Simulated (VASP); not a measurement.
# SnSe2 in VASP: a series of runs

SnSe2 is run at these levels: PBE+D3(BJ); tasks: single point.

Everything below comes from runs of VASP 6.6.1. Logs are shortened: lines on timing, memory, paths and dates and some standing lists are left out, and cuts for length are marked.

### 1 The cell of the first run

The cell holds a slab with vacuum, 3 atoms: a = 3.902 Å, b = 3.902 Å, c = 32.374 Å, α = 90.00°, β = 90.00°, γ = 120.00°.

### 2 Single point, PBE+D3(BJ)

Input file INCAR:

```
SYSTEM = SnSe2
PREC     = Accurate       ! precision mode
ENCUT    = 400            ! plane-wave cutoff, eV
EDIFF    = 1E-6           ! SCF threshold, eV
ISMEAR   = 0              ! smearing method
SIGMA    = 0.02           ! smearing width, eV
LREAL    = .FALSE.        ! projectors in reciprocal space
LASPH    = .TRUE.         ! aspherical terms in the spheres
NELM     = 120            ! most SCF steps
ALGO     = Normal         ! electronic algorithm
ISIF     = 2              ! what is computed and relaxed
LWAVE    = .FALSE.        ! write WAVECAR
LCHARG   = .FALSE.        ! write CHGCAR
LDIPOL   = .TRUE.       
IDIPOL   = 3            
DIPOL    = 0.5 0.5 0.500
GGA      = PE             ! functional
IVDW     = 12             ! dispersion correction
NBANDS   = 20             ! bands
GGA_COMPAT= .FALSE.      
NELMDL   = -8
```

Input file KPOINTS:

```
Automatic mesh
0
G
  9 9 1
  0 0 0
```

Input file POSCAR:

```
SnSe2
1.0
    3.9020000000      0.0000000000      0.0000000000
   -1.9510000000      3.3792311256      0.0000000000
    0.0000000000      0.0000000000     32.3737046298
Se Sn
2 1
Direct
    0.6666666667      0.3333333333      0.4479979193
    0.3333333333      0.6666666667      0.5520020807
    0.0000000000      0.0000000000      0.5000000000
```

Potentials or basis: VASP PAW PBE potentials, release 64 (Se, Sn_d).

The run is started by

```bash
cat potpaw_PBE.64/Se/POTCAR potpaw_PBE.64/Sn_d/POTCAR > POTCAR
mpirun -np 1 vasp_std > vasp.out
```

OUTCAR:

```text
SYSTEM = SnSe2
   PREC = Accurate
   ENCUT = 400
   EDIFF = 1E-6
   ISMEAR = 0
   LREAL = .FALSE.
   LASPH = .TRUE.
   NELM = 120
   ISIF = 2
   GGA = PE
   IVDW = 12
   NELMDL = -8
 IVDW          = 12

 ion  position               nearest neighbor table
   1  0.667  0.333  0.448-   3 2.81   3 2.81   3 2.81
   2  0.333  0.667  0.552-   3 2.81   3 2.81   3 2.81
   3  0.000  0.000  0.500-   1 2.81   2 2.81   1 2.81   2 2.81   1 2.81   2 2.81

  LATTYP: Found a hexagonal cell.
 ALAT       =     3.9020000000
 C/A-ratio  =     8.2966951896

  Lattice vectors:

 A1 = (   3.9020000000,   0.0000000000,   0.0000000000)
 A2 = (  -1.9510000000,   3.3792311256,   0.0000000000)
 A3 = (   0.0000000000,   0.0000000000,  32.3737046298)

Analysis of symmetry for initial positions (statically):
=====================================================================
 Subroutine PRICEL returns:
 Original cell was already a primitive cell.

 Routine SETGRP: Setting up the symmetry group for a
 hexagonal supercell.

 Subroutine GETGRP returns: Found 12 space group operations
 (whereof 12 operations were pure point group operations)
 out of a pool of 24 trial point group operations.

The static configuration has the point symmetry D_3d.

Analysis of symmetry for dynamics (positions and initial velocities):
=====================================================================
 Subroutine PRICEL returns:
 Original cell was already a primitive cell.

 Routine SETGRP: Setting up the symmetry group for a
 hexagonal supercell.

 Subroutine GETGRP returns: Found 12 space group operations
 (whereof 12 operations were pure point group operations)
 out of a pool of 24 trial point group operations.

The dynamic configuration has the point symmetry D_3d.

 Subroutine INISYM returns: Found 12 space group operations
 (whereof 12 operations are pure point group operations),
 and found     1 'primitive' translations

----------------------------------------------------------------------------------------

                                     Primitive cell

  volume of cell :     426.8719

  direct lattice vectors                    reciprocal lattice vectors
     3.902000000  0.000000000  0.000000000     0.256278831  0.147962652  0.000000000
    -1.951000000  3.379231126  0.000000000     0.000000000  0.295925305  0.000000000
     0.000000000  0.000000000 32.373704630     0.000000000  0.000000000  0.030889267

  length of vectors
     3.902000000  3.902000000 32.373704630     0.295925305  0.295925305  0.030889267

  position of ions in fractional coordinates (direct lattice)
     0.666666667  0.333333333  0.447997919
[... 68 lines left out ...]
   LREAL  =      F    real-space projection
[... 7 lines left out ...]
   TEBEG  =    0.0;   TEEND  =   0.0 temperature during run
   PSTRESS=    0.0 pullay stress
   NELECT =      26.0000    total number of electrons
   NUPDOWN=      -1.0000    fix difference up-down
   EMIN   =  10.00;   EMAX   =-10.00  energy-range for DOS
   EFERMI =   0.00;   METHOD = LEGACY
   ISMEAR =     0;   SIGMA  =   0.02  broadening in eV -4-tet -1-fermi 0-gaus
   EFERMI_NEDOS =   21; number of points for ismear=-14 and -15
   IALGO  =     38    algorithm
   IMIX   =      4    mixing-type and parameters
     AMIX     =   0.40;   BMIX     =  1.00
     AMIX_MAG =   1.60;   BMIX_MAG =  1.00
  volume/ion in A,a.u.               =     142.29       960.22
  Fermi-wavevector in a.u.,A,eV,Ry     =   0.644120  1.217210  5.644928  0.414891
  Thomas-Fermi vector in A             =   1.711344
   LORBIT       =      0    0 simple, 1 ext, 2 COOP (PROOUT), +10 PAW based schemes
   GGA     = PE    functional components
   LHFCALC =     F    Hartree Fock is set to
   AEXX    =    0.0000 exact exchange contribution
   IVDW    =    12    specifies the selected vdW correction
   LEPSILON=     F    determine dielectric tensor
   LRPA    =     F    only Hartree local field effects (RPA)
 non-spin polarized calculation
 Gauss-broadening in eV      SIGMA  =   0.02
  energy-cutoff  :      400.00
  volume of cell :      426.87
 maximum number of plane-waves:      7807
 NGX is ok and might be reduce to    28

 dipolmoment           0.000000      0.000000      0.000000 electrons x Angstroem

 number of electron      26.0000008 magnetization

 dipolmoment           0.000000      0.000000     -0.000000 electrons x Angstroem

 Free energy of the ion-electron system (eV)
  ---------------------------------------------------
  ext. energy  EPLUGINS =         0.00000000
  ---------------------------------------------------
  free energy    TOTEN  =       -11.77877975 eV

  energy without entropy =      -11.77877975  energy(sigma->0) =      -11.77877975

 E-fermi :  -3.9301     XC(G=0):  -2.1316

 val. band max:       -4.1032197838   @ k =   0.1111   0.0000   0.0000
 cond. band min:      -3.5095164319   @ k =   0.4444   0.0000   0.0000
 fundamental gap:      0.5937033519
 Fermi energy:        -3.9300726697

 k-point     1 :       0.0000    0.0000    0.0000
  band No.  band energies     occupation
      1     -25.2855      2.00000
      2     -25.2855      2.00000
      3     -25.2506      2.00000
      4     -25.2447      2.00000
      5     -25.2447      2.00000
      6     -17.1522      2.00000
[... 265 lines left out ...]
     19       4.5129      0.00000
     20       4.5178      0.00000

------------------------ aborting loop because EDIFF is reached ----------------------------------------

 vacuum level on the upper side and lower side of the slab       (xc-potential included)        -0.007        -0.007

 Edisp (eV)   -0.71245

 E8    (eV) :    -0.3325

  FORCE on cell =-STRESS in cart. coord.  units (eV):
  Direction    XX          YY          ZZ          XY          YZ          ZX
  --------------------------------------------------------------------------------------
  -------------------------------------------------------------------------------------
  Total      -2.13928    -2.13928    -2.98669    -0.00000     0.00000     0.00000
  in kB      -8.02935    -8.02935   -11.20993    -0.00000     0.00000     0.00000
  external pressure =       -9.09 kB  Pullay stress =        0.00 kB

 VOLUME and BASIS-vectors are now :
 -----------------------------------------------------------------------------
  energy-cutoff  :      400.00
  volume of cell :      426.87
      direct lattice vectors                 reciprocal lattice vectors
     3.902000000  0.000000000  0.000000000     0.256278831  0.147962652  0.000000000
    -1.951000000  3.379231126  0.000000000     0.000000000  0.295925305  0.000000000
     0.000000000  0.000000000 32.373704630     0.000000000  0.000000000  0.030889267

 POSITION                                       TOTAL-FORCE (eV/Angst)
 -----------------------------------------------------------------------------------
      1.95100      1.12641     14.50335         0.000000     -0.000000      0.879078
     -0.00000      2.25282     17.87035        -0.000000      0.000000     -0.879078
      0.00000      0.00000     16.18685        -0.000000      0.000000      0.000000
 -----------------------------------------------------------------------------------
    total drift:                               -0.000000      0.000000      0.000000

  FREE ENERGIE OF THE ION-ELECTRON SYSTEM (eV)
  ---------------------------------------------------
  free  energy   TOTEN  =       -12.4912323752 eV

  energy  without entropy=      -12.4912323752  energy(sigma->0) =      -12.49123238

 vacuum level on the upper side and lower side of the slab         1.812         1.812
```

Wall time 2.2 min (1 thread of Intel Xeon 8481C, shared host); peak memory 0.41 GiB.

Results:

- Free energy: -12.4912 eV
- Largest force: 0.879 eV/Å
- Band gap on the k mesh: 0.59 eV (least direct gap 0.94 eV)
- Dispersion energy per atom: -0.237 eV

Forces on the atoms (eV/Å):
```
Se   0.000  0.000  0.879
Se   0.000  0.000 -0.879
Sn   0.000  0.000  0.000
```

Levels at points of the mesh, in eV from the valence-band top:
| k point | band 11 | band 12 | band 13 | band 14 | band 15 | band 16 |
| --- | --- | --- | --- | --- | --- | --- |
| (0.00, 0.00, 0.00) | -0.37 | -0.05 | -0.05 | 1.26 | 3.03 | 4.45 |

Caveat: semilocal functionals underestimate gaps, and a narrow one can read as zero; spin-orbit coupling is left out, which moves the levels of the heavy elements.

### 3 Single point, PBE+D3(BJ)

This run uses another cell than the first one.

Input file INCAR:

```
SYSTEM = SnSe2
PREC = Accurate
ENCUT = 400
EDIFF = 1E-6
ISMEAR = 0
SIGMA = 0.02
LREAL = .FALSE.
LASPH = .TRUE.
NELM = 120
ALGO = Normal
ISIF = 2
LWAVE = .FALSE.
LCHARG = .FALSE.
LDIPOL = .TRUE.
IDIPOL = 3
DIPOL = 0.5 0.5 0.500
GGA = PE
IVDW = 12
NBANDS = 20
GGA_COMPAT = .FALSE.
NELMDL = -8
```

KPOINTS is that of step 2.

Input file POSCAR:

```
SnSe2
1.0
    3.9780000000      0.0000000000      0.0000000000
   -1.9890000000      3.4450490562      0.0000000000
    0.0000000000      0.0000000000     32.3737046298
Se Sn
2 1
Direct
    0.6666666667      0.3333333333      0.4492798239
    0.3333333333      0.6666666667      0.5507201761
    0.0000000000      0.0000000000      0.5000000000
```

Potentials or basis: VASP PAW PBE potentials, release 64 (Se, Sn_d).

The run is started by

```bash
cat potpaw_PBE.64/Se/POTCAR potpaw_PBE.64/Sn_d/POTCAR > POTCAR
mpirun -np 1 vasp_std > vasp.out
```

It took 1.9 min on 1 thread of Intel Xeon 8481C, shared host; peak memory 0.43 GiB.

The run converged. Its results:

- Free energy: -12.4579 eV
- Largest force: 0.701 eV/Å
- Band gap on the k mesh: 0.72 eV (least direct gap 0.98 eV)
- Dispersion energy per atom: -0.230 eV

Forces in eV/Å, atoms in the order of the input:
```
Se   0.000  0.000  0.701
Se   0.000  0.000 -0.701
Sn   0.000  0.000  0.000
```

Levels at points of the mesh, in eV from the valence-band top:
```
           k point  band 10  band 11  band 12  band 13  band 14  band 15  band 16  band 17
(0.00, 0.00, 0.00)    -0.41    -0.41    -0.07    -0.07     1.20     2.92     4.38     4.38
```

Caveat: semilocal functionals underestimate gaps, and a narrow one can read as zero; spin-orbit coupling is left out, which moves the levels of the heavy elements.

### 4 Single point, PBE+D3(BJ)

This run uses another cell than the first one.

Input file INCAR:

```
SYSTEM = SnSe2
ALGO = Normal
DIPOL = 0.5 0.5 0.500
EDIFF = 1E-6
ENCUT = 400
GGA = PE
GGA_COMPAT = .False.
IDIPOL = 3
ISIF = 2
ISMEAR = 0
IVDW = 12
LASPH = .True.
LCHARG = .False.
LDIPOL = .True.
LREAL = .False.
LWAVE = .False.
NBANDS = 20
NELM = 120
NELMDL = -8
PREC = Accurate
SIGMA = 0.02
```

Input file KPOINTS:

```
k-points
0
Gamma
  9 9 1
  0 0 0
```

Input file POSCAR:

```
SnSe2
1.0
    3.9780000000      0.0000000000      0.0000000000
   -1.9890000000      3.4450490562      0.0000000000
    0.0000000000      0.0000000000     32.3737046298
Se Sn
2 1
Direct
    0.6666666667      0.3333333333      0.4531409822
    0.3333333333      0.6666666667      0.5468590178
    0.0000000000      0.0000000000      0.5000000000
```

The run is started by

```bash
cat potpaw_PBE.64/Se/POTCAR potpaw_PBE.64/Sn_d/POTCAR > POTCAR
mpirun -np 1 vasp_std > vasp.out
```

Wall time 2 min (1 thread of Intel Xeon (Emerald Rapids), shared host); peak memory 0.43 GiB.

It converged, with:

```yaml
Free_energy: -12.5127 eV
Largest_force: 0.287 eV/Å
Band_gap_on_the_k_mesh: 1.05 eV (least direct gap 1.22 eV)
Dispersion_energy_per_atom: -0.236 eV
```

Forces on the atoms (eV/Å):
```
Se   0.000  0.000 -0.287
Se   0.000  0.000  0.287
Sn   0.000  0.000  0.000
```

Levels at points of the mesh, in eV from the valence-band top:
```csv
k point,band 10,band 11,band 12,band 13,band 14,band 15,band 16,band 17
"(0.00, 0.00, 0.00)",-0.54,-0.46,-0.15,-0.15,1.35,2.86,4.50,4.50
```

Caveat: spin-orbit coupling is left out, which moves the levels of the heavy elements.

### 5 Single point, PBE+D3(BJ)

This run uses another cell than the first one.

Input file INCAR:

```
SYSTEM = SnSe2
PREC = Accurate
ENCUT = 400
EDIFF = 1E-6
ISMEAR = 0
SIGMA = 0.02
LREAL = .False.
LASPH = .True.
NELM = 120
ALGO = Normal
ISIF = 2
LWAVE = .False.
LCHARG = .True.
LDIPOL = .True.
IDIPOL = 3
DIPOL = 0.5 0.5 0.500
GGA = PE
IVDW = 12
LELF = .True.
LVHAR = .True.
LVACPOTAV = .True.
NBANDS = 20
GGA_COMPAT = .False.
NELMDL = -8
```

Input file KPOINTS:

```
regular mesh
0
Gamma
  9 9 1
  0 0 0
```

Input file POSCAR:

```
SnSe2
1.0
    3.7490000000      0.0000000000      0.0000000000
   -1.8745000000      3.2467292388      0.0000000000
    0.0000000000      0.0000000000     32.3737046298
Se Sn
2 1
Direct
    0.6666666667      0.3333333333      0.4518436330
    0.3333333333      0.6666666667      0.5481563670
    0.0000000000      0.0000000000      0.5000000000
```

The run is started by

```bash
cat potpaw_PBE.64/Se/POTCAR potpaw_PBE.64/Sn_d/POTCAR > POTCAR
mpirun -np 1 vasp_std > vasp.out
```

It took 2 min on 1 thread of Intel Xeon (Emerald Rapids), shared host; peak memory 0.37 GiB.

Results (log left out):

```
Free energy                            : -12.5371 eV
Largest force                          : 0.726 eV/Å
Band gap on the k mesh                 : 0.93 eV (least direct gap 1.29 eV)
Dispersion energy per atom             : -0.266 eV
Ionisation potential of the upper face : 5.91 eV
```

Forces on the atoms (eV/Å):
```
Se   0.000  0.000 -0.726
Se   0.000  0.000  0.726
Sn   0.000  0.000  0.000
```

Levels at points of the mesh, in eV from the valence-band top:
```tsv
k point	band 10	band 11	band 12	band 13	band 14	band 15	band 16	band 17
(0.00, 0.00, 0.00)	-0.52	-0.52	-0.09	-0.09	1.87	3.20	4.75	4.75
```

Caveat: spin-orbit coupling is left out, which moves the levels of the heavy elements.

### 6 Summary

```csv
cell,gap on the mesh (eV),largest force (eV/Å)
"a = 3.902, b = 3.902, c = 32.374 Å, angles 90.0, 90.0, 120.0°, 3 atoms, atomic positions A",0.59,0.88
"a = 3.978, b = 3.978, c = 32.374 Å, angles 90.0, 90.0, 120.0°, 3 atoms, atomic positions B",0.72,0.70
"a = 3.978, b = 3.978, c = 32.374 Å, angles 90.0, 90.0, 120.0°, 3 atoms, atomic positions C",1.05,0.29
"a = 3.749, b = 3.749, c = 32.374 Å, angles 90.0, 90.0, 120.0°, 3 atoms, atomic positions D",0.93,0.73
```

Alike in all rows: task single point; level PBE+D3(BJ); potentials or basis VASP PAW PBE potentials, release 64 (Se, Sn_d); no spin polarisation; k mesh 9 × 9 × 1; cutoff (eV) 400; smearing gaussian 0.02 eV.

Caveats: spin-orbit coupling is left out, which moves the levels of the heavy elements; semilocal functionals underestimate gaps, and a narrow one can read as zero (at least some runs).

Total energies depend on the potentials used, so only differences within one code and one set of settings carry meaning.
